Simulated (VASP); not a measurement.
Runs of VASP 6.6.1 on SiS2. The structure is that of space group Fm-3m (No. 225), or close to it. The cells are those of the table. 

```tsv
cell	k mesh	smearing	gap on the mesh (eV)	pressure (GPa)
a = 4.109 Å, angles 60.0°, 3 atoms	12 × 12 × 12	fermi-dirac 0.15 eV	none	1.4
a = 3.768 Å, angles 60.0°, 3 atoms	6 × 6 × 6	gaussian 0.05 eV	none	36.8
a = 4.109 Å, angles 60.0°, 3 atoms	6 × 6 × 6	gaussian 0.05 eV	none	(a)
a = 4.059 Å, angles 60.0°, 3 atoms	6 × 6 × 6	gaussian 0.05 eV	none	2.9
```

Alike in all rows: task single point; level PBE+D3(BJ); potentials or basis VASP PAW PBE potentials, release 64 (Si, S); no spin polarisation; cutoff (eV) 500.

Task: Estimate the missing entries.

Result: (a) -0.2.

Caveats: pairwise dispersion overbinds metals, which lowers pressure and volume.

A gap of «none» marks levels without a gap at the run's occupations.

Cost: 4 timed runs behind this (PBE+D3(BJ) single point; inputs of 3 atoms) took 5.7 to 24 s of wall time each, on one MPI rank of Intel Xeon 6975P-C (Granite Rapids). Launch command: `mpirun -np 1 vasp_std > vasp.out`. The hosts were shared, so the times are rough.
